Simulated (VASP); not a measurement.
Crystal: AlGaBi2.

```xyz
4
Lattice="4.5130 0.0000 0.0000 0.0000 4.5130 0.0000 0.0000 0.0000 6.3353" Properties=species:S:1:pos:R:3 pbc="T T T"
Al    0.0000    0.0000    0.0000
Bi    0.0000    2.2565    1.5865
Bi    2.2565    0.0000    4.7489
Ga    2.2565    2.2565    3.1677
```

Program: VASP 6.6.1. Alike in all runs: task single point; potentials or basis VASP PAW PBE potentials, release 64 (Al, Bi_d, Ga_d); no spin polarisation; cell as given; cutoff (eV) 500.

Question: Order these runs on this cell by their pressure, lowest first.
A. level PBE; k mesh 2 × 2 × 2; smearing fermi-dirac 0.02 eV
B. level PBE; k mesh 4 × 4 × 4; smearing methfessel-paxton 0.2 eV
C. level PBEsol; k mesh 4 × 4 × 4; smearing fermi-dirac 0.02 eV

Answer: C (-0.3 GPa), B (1.7 GPa), A (5.0 GPa).

Caveats: some runs use coarse meshes; the PAW data sets were made with another functional, which shifts forces and pressure a little (at least some runs).

Time and hardware: 3 timed runs behind this (inputs of 4 atoms) needed 26 to 70 s of wall time each, on one MPI rank of Intel Xeon (Emerald Rapids) or Intel Xeon 8481C. The hosts were shared, so the times are rough.
